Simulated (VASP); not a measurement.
# Cr (Cmcm) in VASP: notebook

The runs below take Cr through single point, with LDA, PBEsol.

Everything below comes from runs of VASP 6.6.1. Logs are shortened: lines on timing, memory, paths and dates and some standing lists are left out, and cuts for length are marked.

## 1. The cell of the first run

It takes space group Cmcm (No. 63, orthorhombic). The conventional cell has a = 2.339 Å, b = 5.031 Å, c = 4.144 Å, α = 90.00°, β = 90.00°, γ = 90.00°. Within 3.1 Å of Cr (site symmetry m2m) lie 12 Cr at 2.34 to 2.77 Å.

## 2. Single point, LDA, collinear spin, ferromagnetic start (12.19 Å³/atom)

INCAR

```
SYSTEM = Cr
PREC = Accurate ; ENCUT = 520
EDIFF = 1E-6 ; ISMEAR = -1
SIGMA = 0.05 ; LREAL = .FALSE.
LASPH = .TRUE. ; NELM = 150
ALGO = Normal ; ISIF = 2
LWAVE = .FALSE. ; LCHARG = .FALSE.
ISPIN = 2 ; MAGMOM = 3 3
LORBIT = 11 ; LMAXMIX = 4
GGA = CA ; NBANDS = 23
```

KPOINTS

```
Automatic mesh
0
G
  13 13 7
  0 0 0
```

POSCAR

```
Cr
1.0
    1.1695474029     -2.5154104456      0.0000000000
    1.1695474029      2.5154104456      0.0000000000
    0.0000000000      0.0000000000      4.1440233448
Cr
2
Direct
    0.8705325800      0.1294674200      0.7500000000
    0.1294674200      0.8705325800      0.2500000000
```

Potentials or basis: VASP PAW LDA potentials, release 64 (Cr_pv).

Launch:

```sh
> cat potpaw_LDA.64/Cr_pv/POTCAR > POTCAR
> mpirun -np 1 vasp_std > vasp.out
```

OUTCAR:

```text
SYSTEM = Cr
   PREC = Accurate
   ENCUT = 520
   EDIFF = 1E-6
   ISMEAR = -1
   LREAL = .FALSE.
   LASPH = .TRUE.
   NELM = 150
   ISIF = 2
   ISPIN = 2
   LORBIT = 11
   GGA = CA

 ion  position               nearest neighbor table
   1  0.871  0.129  0.750-   2 2.45   2 2.45   2 2.67   2 2.67   2 2.67   2 2.67
   2  0.129  0.871  0.250-   1 2.45   1 2.45   1 2.67   1 2.67   1 2.67   1 2.67

  LATTYP: Found a base centered orthorhombic cell.
 ALAT       =     2.3390948058
 B/A-ratio  =     2.1507554455
 C/A-ratio  =     1.7716354782

  Lattice vectors:

 A1 = (   1.1695474029,  -2.5154104456,   0.0000000000)
 A2 = (   1.1695474029,   2.5154104456,   0.0000000000)
 A3 = (   0.0000000000,   0.0000000000,   4.1440233448)

Analysis of symmetry for initial positions (statically):
=====================================================================
 Subroutine PRICEL returns:
 Original cell was already a primitive cell.

 Routine SETGRP: Setting up the symmetry group for a
 base centered orthorhombic supercell.

 Subroutine GETGRP returns: Found  8 space group operations
 (whereof  4 operations were pure point group operations)
 out of a pool of  8 trial point group operations.

The static configuration has the point symmetry C_2h.
 The point group associated with its full space group is D_2h.

Analysis of symmetry for dynamics (positions and initial velocities):
=====================================================================
 Subroutine PRICEL returns:
 Original cell was already a primitive cell.

 Routine SETGRP: Setting up the symmetry group for a
 base centered orthorhombic supercell.

 Subroutine GETGRP returns: Found  8 space group operations
 (whereof  4 operations were pure point group operations)
 out of a pool of  8 trial point group operations.

The dynamic configuration has the point symmetry C_2h.
 The point group associated with its full space group is D_2h.

Analysis of structural, dynamic, and magnetic symmetry:
=====================================================================
 Subroutine PRICEL returns:
 Original cell was already a primitive cell.

 Routine SETGRP: Setting up the symmetry group for a
 base centered orthorhombic supercell.

 Subroutine GETGRP returns: Found  8 space group operations
 (whereof  4 operations were pure point group operations)
 out of a pool of  8 trial point group operations.

The overall configuration has the point symmetry C_2h.
 The point group associated with its full space group is D_2h.

 Subroutine INISYM returns: Found  8 space group operations
 (whereof  4 operations are pure point group operations),
 and found     1 'primitive' translations

----------------------------------------------------------------------------------------

                                     Primitive cell

  volume of cell :      24.3825

  direct lattice vectors                    reciprocal lattice vectors
     1.169547403 -2.515410446  0.000000000     0.427515805 -0.198774717  0.000000000
     1.169547403  2.515410446  0.000000000     0.427515805  0.198774717  0.000000000
     0.000000000  0.000000000  4.144023345     0.000000000  0.000000000  0.241311382

  length of vectors
     2.774009884  2.774009884  4.144023345     0.471467021  0.471467021  0.241311382

  position of ions in fractional coordinates (direct lattice)
     0.870532580  0.129467420  0.750000000
     0.129467420  0.870532580  0.250000000

  ion indices of the primitive-cell ions
   primitive index   ion index
                 1           1
                 2           2

----------------------------------------------------------------------------------------

 KPOINTS: Automatic mesh

Automatic generation of k-mesh.
 Grid dimensions read from file:
 generate k-points for:   13   13    7

 Generating k-lattice:

  Cartesian coordinates                     Fractional coordinates (reciprocal lattice)
     0.032885831 -0.015290363  0.000000000     0.076923077  0.000000000  0.000000000
     0.032885831  0.015290363  0.000000000     0.000000000  0.076923077  0.000000000
     0.000000000  0.000000000  0.034473055     0.000000000  0.000000000  0.142857143

  Length of vectors
     0.036266694  0.036266694  0.034473055

  Shift w.r.t. Gamma in fractional coordinates (k-lattice)
     0.000000000  0.000000000  0.000000000

 Subroutine IBZKPT returns following result:
 ===========================================

 Found    196 irreducible k-points:

 Following reciprocal coordinates:
            Coordinates               Weight
  0.000000  0.000000  0.000000      1.000000
  0.076923  0.000000  0.000000      4.000000
  0.153846 -0.000000  0.000000      4.000000
  0.230769  0.000000  0.000000      4.000000
  0.307692 -0.000000  0.000000      4.000000
  0.384615  0.000000  0.000000      4.000000
[... 16 lines left out ...]
  0.384615  0.153846  0.000000      4.000000
  0.461538  0.153846  0.000000      4.000000
 [... further k-points ...]
   k-points           NKPTS =    196   k-points in BZ     NKDIM =    196   number of bands    NBANDS=     23
   number of dos      NEDOS =    301   number of ions     NIONS =      2
   total plane-waves  NPLWV =  18432
   dimension x,y,z NGX =    24 NGY =   24 NGZ =   32
   dimension x,y,z NGXF=    48 NGYF=   48 NGZF=   64
   ions per type =               2
   NGX,Y,Z   is equivalent  to a cutoff of  14.38, 14.38, 12.84 a.u.
   NGXF,Y,Z  is equivalent  to a cutoff of  28.77, 28.77, 25.67 a.u.
 SYSTEM =  Cr
   PREC   = accura    normal or accurate (medium, high low for compatibility)
   ISTART =      0    job   : 0-new  1-cont  2-samecut
   ICHARG =      2    charge: 1-file 2-atom 10-const
   ISPIN  =      2    spin polarized calculation?
   LNONCOLLINEAR =      F non collinear calculations
   LSORBIT =      F    spin-orbit coupling
   LASPH  =      T    aspherical Exc in radial PAW
   ENCUT  =  520.0 eV  38.22 Ry    6.18 a.u.   5.16  5.16  7.71*2*pi/ulx,y,z
   NELM   =    150;   NELMIN=  2; NELMDL= -5     # of ELM steps
   EDIFF  = 0.1E-05   stopping-criterion for ELM
   LREAL  =      F    real-space projection
   EDIFFG = 0.1E-04   stopping-criterion for IOM
   NSW    =      0    number of steps for IOM
   IBRION =     -1    ionic relax: 0-MD 1-quasi-New 2-CG
   NFREE  =      0    steps in history (QN), initial steepest desc. (CG)
   ISIF   =      2    stress and relaxation
   ISYM   =      2    0-nonsym 1-usesym 2-fastsym
   POTIM  = 0.5000    time-step for ionic-motion
   TEBEG  =    0.0;   TEEND  =   0.0 temperature during run
   PSTRESS=    0.0 pullay stress
   NELECT =      24.0000    total number of electrons
   NUPDOWN=      -1.0000    fix difference up-down
   EMIN   =  10.00;   EMAX   =-10.00  energy-range for DOS
   EFERMI =   0.00;   METHOD = LEGACY
   ISMEAR =    -1;   SIGMA  =   0.05  broadening in eV -4-tet -1-fermi 0-gaus
   EFERMI_NEDOS =   21; number of points for ismear=-14 and -15
   IALGO  =     38    algorithm
   IMIX   =      4    mixing-type and parameters
     AMIX     =   0.40;   BMIX     =  1.00
     AMIX_MAG =   1.60;   BMIX_MAG =  1.00
  volume/ion in A,a.u.               =      12.19        82.27
  Fermi-wavevector in a.u.,A,eV,Ry     =   1.628492  3.077404 36.082461  2.651986
  Thomas-Fermi vector in A             =   2.721114
   LORBIT       =     11    0 simple, 1 ext, 2 COOP (PROOUT), +10 PAW based schemes
   GGA     = CA    functional components
   LHFCALC =     F    Hartree Fock is set to
   AEXX    =    0.0000 exact exchange contribution
   IVDW    =     0    specifies the selected vdW correction
   LEPSILON=     F    determine dielectric tensor
   LRPA    =     F    only Hartree local field effects (RPA)
 spin polarized calculation
  energy-cutoff  :      520.00
  volume of cell :       24.38
 maximum number of plane-waves:       674
 NGX is ok and might be reduce to    24

 number of electron      24.0000000 magnetization       0.0141286

 number of electron      24.0000000 magnetization      -0.0004757

 Free energy of the ion-electron system (eV)
  ---------------------------------------------------
  ext. energy  EPLUGINS =         0.00000000
  ---------------------------------------------------
  free energy    TOTEN  =       -20.44105658 eV

  energy without entropy =      -20.41537824  energy(sigma->0) =      -20.42821741

 E-fermi :   9.9851     XC(G=0): -13.6598

 val. band max:        9.9849442899   @ k =   0.0000   0.0000   0.1429
 cond. band min:       9.9879350441   @ k =   0.3077  -0.0000   0.4286
 fundamental gap:      0.0029907543
 Fermi energy:         9.9851223858

 spin component 1

 k-point     1 :       0.0000    0.0000    0.0000
  band No.  band energies     occupation
      1     -33.0288      1.00000
      2     -32.5672      1.00000
      3     -32.3522      1.00000
      4     -32.2062      1.00000
      5     -32.1296      1.00000
      6     -32.1198      1.00000
[... 15 lines left out ...]
     22      25.3821      0.00000
     23      30.1452      0.00000
[... 575 lines left out ...]
      1     -33.1016      1.00000
      2     -32.9720      1.00000
      3     -32.6865      1.00000
      4     -32.6202      1.00000
      5     -32.4741      1.00000
      6     -32.2924      1.00000
[... 15 lines left out ...]
     22      21.2560      0.00000
     23      21.9939      0.00000

 [... further k-points ...]

 spin component 2

 k-point     1 :       0.0000    0.0000    0.0000
  band No.  band energies     occupation
      1     -33.0290      1.00000
      2     -32.5674      1.00000
      3     -32.3524      1.00000
      4     -32.2064      1.00000
      5     -32.1298      1.00000
      6     -32.1199      1.00000
[... 15 lines left out ...]
     22      25.3820      0.00000
     23      30.1452      0.00000
[... 575 lines left out ...]
      1     -33.1017      1.00000
      2     -32.9721      1.00000
      3     -32.6868      1.00000
      4     -32.6205      1.00000
      5     -32.4744      1.00000
      6     -32.2927      1.00000
[... 15 lines left out ...]
     22      21.2559      0.00000
     23      21.9938      0.00000

 [... further k-points ...]

------------------------ aborting loop because EDIFF is reached ----------------------------------------

  FORCE on cell =-STRESS in cart. coord.  units (eV):
  Direction    XX          YY          ZZ          XY          YZ          ZX
  --------------------------------------------------------------------------------------
  -------------------------------------------------------------------------------------
  Total       -3.6245399     -3.4469642     -2.7696248      0.0000000      0.0000000      0.0000000
  in kB     -238.1686495   -226.5001434   -181.9921428      0.0000000      0.0000000      0.0000000
  external PRESSURE =    -215.5536452 kB  Pullay stress =       0.0000000 kB

 VOLUME and BASIS-vectors are now :
 -----------------------------------------------------------------------------
  energy-cutoff  :      520.00
  volume of cell :       24.38
      direct lattice vectors                 reciprocal lattice vectors
     1.169547403 -2.515410446  0.000000000     0.427515805 -0.198774717  0.000000000
     1.169547403  2.515410446  0.000000000     0.427515805  0.198774717  0.000000000
     0.000000000  0.000000000  4.144023345     0.000000000  0.000000000  0.241311382

 POSITION                                       TOTAL-FORCE (eV/Angst)
 -----------------------------------------------------------------------------------
      1.16955     -1.86408      3.10802         0.000000      0.126147      0.000000
      1.16955      1.86408      1.03601         0.000000     -0.126147     -0.000000
 -----------------------------------------------------------------------------------
    total drift:                                0.000000     -0.000000      0.000000

  FREE ENERGIE OF THE ION-ELECTRON SYSTEM (eV)
  ---------------------------------------------------
  free  energy   TOTEN  =       -20.4410565809 eV

  energy  without entropy=      -20.4153782390  energy(sigma->0) =      -20.42821741

 total charge

# of ion       s       p       d       tot
------------------------------------------
    1        0.413   6.352   4.231  10.996
    2        0.413   6.352   4.231  10.996
--------------------------------------------------
tot          0.826  12.703   8.463  21.992

 magnetization (x)

# of ion       s       p       d       tot
------------------------------------------
    1       -0.000  -0.000  -0.000  -0.000
    2       -0.000  -0.000  -0.000  -0.000
--------------------------------------------------
tot         -0.000  -0.000  -0.000  -0.000
```

It took 84 s on 1 thread of Intel Xeon 6975P-C (Granite Rapids), shared host; peak memory 0.25 GiB.

Results:

| Property | Result |
| --- | --- |
| Free energy | -20.4411 eV |
| Pressure | -21.6 GPa |
| Largest force | 0.126 eV/Å |
| Band gap on the k mesh | zero (filled and empty bands overlap) |
| Net moment | 0.00 μB per cell |
| Valence electrons inside the program's atomic spheres | Cr 11.00 |

Forces in eV/Å, atoms in the order of the input:
```
Cr   0.000  0.126  0.000
Cr   0.000 -0.126  0.000
```

Caveat: the stress differs along the axes, from -24 to -18 GPa; an empty level that is flat over the whole mesh can mark a ghost state of the potentials, or a narrow d or f band; the moments typed at the start vanished in this run.

## 3. Single point, PBEsol, collinear spin, ferromagnetic start (12.19 Å³/atom)

INCAR

```
PREC = Accurate ; ENCUT = 520
EDIFF = 1E-6 ; ISMEAR = -1
SIGMA = 0.05 ; LREAL = F
LASPH = T ; NELM = 150
ALGO = Normal ; ISIF = 2
LWAVE = F ; LCHARG = T
ISPIN = 2 ; MAGMOM = 3 3
LORBIT = 11 ; LMAXMIX = 4
GGA = PS ; LELF = T
LVHAR = T ; NBANDS = 23
```

KPOINTS

```
regular mesh
0
Gamma
  13 13 7
```

POSCAR is that of step 2.

Potentials or basis: VASP PAW PBE potentials, release 64 (Cr_pv).

Launch:

```sh
> cat potpaw_PBE.64/Cr_pv/POTCAR > POTCAR
> mpirun -np 1 vasp_std > vasp.out
```

OUTCAR:

```text
PREC = Accurate
   ENCUT = 520
   EDIFF = 1E-6
   ISMEAR = -1
   LREAL = F
   LASPH = T
   NELM = 150
   ISIF = 2
   ISPIN = 2
   LORBIT = 11
   GGA = PS

 ion  position               nearest neighbor table
   1  0.871  0.129  0.750-   2 2.45   2 2.45   2 2.67   2 2.67   2 2.67   2 2.67
   2  0.129  0.871  0.250-   1 2.45   1 2.45   1 2.67   1 2.67   1 2.67   1 2.67

  LATTYP: Found a base centered orthorhombic cell.
 ALAT       =     2.3390948058
 B/A-ratio  =     2.1507554455
 C/A-ratio  =     1.7716354782

  Lattice vectors:

[... 1468 lines left out ...]
  external PRESSURE =    -151.6439908 kB  Pullay stress =       0.0000000 kB

 VOLUME and BASIS-vectors are now :
 -----------------------------------------------------------------------------
  energy-cutoff  :      520.00
  volume of cell :       24.38
      direct lattice vectors                 reciprocal lattice vectors
     1.169547403 -2.515410446  0.000000000     0.427515805 -0.198774717  0.000000000
     1.169547403  2.515410446  0.000000000     0.427515805  0.198774717  0.000000000
     0.000000000  0.000000000  4.144023345     0.000000000  0.000000000  0.241311382

 POSITION                                       TOTAL-FORCE (eV/Angst)
 -----------------------------------------------------------------------------------
      1.16955     -1.86408      3.10802         0.000000      0.142106     -0.000000
      1.16955      1.86408      1.03601         0.000000     -0.142106      0.000000
 -----------------------------------------------------------------------------------
    total drift:                                0.000000     -0.000000      0.000000

  FREE ENERGIE OF THE ION-ELECTRON SYSTEM (eV)
  ---------------------------------------------------
  free  energy   TOTEN  =       -19.7417385923 eV

  energy  without entropy=      -19.7164146126  energy(sigma->0) =      -19.72907660

 total charge

# of ion       s       p       d       tot
------------------------------------------
    1        0.415   6.361   4.210  10.986
    2        0.415   6.361   4.210  10.986
--------------------------------------------------
tot          0.831  12.721   8.419  21.971

 magnetization (x)

# of ion       s       p       d       tot
------------------------------------------
    1       -0.000   0.000   0.000   0.000
    2       -0.000   0.000   0.000   0.000
--------------------------------------------------
tot         -0.000   0.000   0.000   0.000
```

OSZICAR:

```text
N       E                     dE             d eps       ncg     rms          rms(c)
DAV:   1     0.243318997243E+03    0.24332E+03   -0.13325E+04 18112   0.128E+03
DAV:   2    -0.128568441547E+02   -0.25618E+03   -0.24679E+03 18487   0.380E+02
DAV:   3    -0.208194423582E+02   -0.79626E+01   -0.78997E+01 22806   0.787E+01
DAV:   4    -0.208894236383E+02   -0.69981E-01   -0.69901E-01 19229   0.752E+00
DAV:   5    -0.208903246805E+02   -0.90104E-03   -0.90082E-03 18872   0.806E-01    0.235E+01
DAV:   6    -0.194587603802E+02    0.14316E+01   -0.10161E+01 19544   0.346E+01    0.596E+00
DAV:   7    -0.197269942881E+02   -0.26823E+00   -0.39521E-01 20020   0.571E+00    0.402E+00
DAV:   8    -0.197433139176E+02   -0.16320E-01   -0.11147E-02 19271   0.112E+00    0.139E+00
DAV:   9    -0.197408765937E+02    0.24373E-02   -0.83722E-03 20419   0.814E-01    0.381E-01
DAV:  10    -0.197416965790E+02   -0.81999E-03   -0.29465E-03 19005   0.411E-01    0.115E-01
DAV:  11    -0.197417428559E+02   -0.46277E-04   -0.92609E-05 19565   0.935E-02    0.296E-02
DAV:  12    -0.197417414664E+02    0.13895E-05   -0.10777E-05 19481   0.253E-02    0.144E-02
DAV:  13    -0.197417398880E+02    0.15784E-05   -0.16981E-06 16021   0.109E-02    0.470E-03
DAV:  14    -0.197417388645E+02    0.10235E-05   -0.18701E-07  9296   0.372E-03    0.120E-03
DAV:  15    -0.197417385923E+02    0.27220E-06   -0.51571E-08  9226   0.205E-03
   1 F= -.19741739E+02 E0= -.19729077E+02  d E =-.253240E-01  mag=     0.0000
```

stdout:

```text
POSCAR found type information on POSCAR Cr
 POSCAR found :  1 types and       2 ions
 scaLAPACK will be used
 -----------------------------------------------------------------------------
|                                                                             |
|                                                                             |
|     You enforced a specific xc type in the INCAR file but a different       |
|     I HOPE YOU KNOW WHAT YOU ARE DOING!                                     |
|                                                                             |
 -----------------------------------------------------------------------------

 LDA part: xc-table for (Slater+PW92), standard interpolation
 POSCAR, INCAR and KPOINTS ok, starting setup
 FFT: planning ... GRIDC
 FFT: planning ... GRID_SOFT
 FFT: planning ... GRID
 WAVECAR not read
 entering main loop
```

It took 88 s on 1 thread of Intel Xeon 6975P-C (Granite Rapids), shared host; peak memory 0.27 GiB.

What came out:

```yaml
Free_energy: -19.7417 eV
Pressure: -15.2 GPa
Largest_force: 0.142 eV/Å
Band_gap_on_the_k_mesh: zero (filled and empty bands overlap)
Net_moment: 0.00 μB per cell
Valence_electrons_inside_the_program's_atomic_spheres: Cr 10.99
```

Forces in eV/Å, atoms in the order of the input:
```
Cr   0.000  0.142  0.000
Cr   0.000 -0.142  0.000
```

Levels at points of the mesh, in eV from the Fermi level:
Spin up:
```csv
k point,band 8,band 9,band 10,band 11,band 12,band 13,band 14,band 15,band 16,band 17
"(0.00, 0.00, 0.00)",-4.06,-2.00,-1.78,-0.78,0.18,0.89,0.95,0.98,1.57,1.72
```
Spin down:
| k point | band 8 | band 9 | band 10 | band 11 | band 12 | band 13 | band 14 | band 15 | band 16 | band 17 |
| --- | --- | --- | --- | --- | --- | --- | --- | --- | --- | --- |
| (0.00, 0.00, 0.00) | -4.06 | -2.00 | -1.78 | -0.78 | 0.18 | 0.89 | 0.95 | 0.98 | 1.57 | 1.72 |

Caveat: the stress differs along the axes, from -17 to -12 GPa; an empty level that is flat over the whole mesh can mark a ghost state of the potentials, or a narrow d or f band; the moments typed at the start vanished in this run; the PAW data sets were made with another functional, which shifts forces and pressure a little.
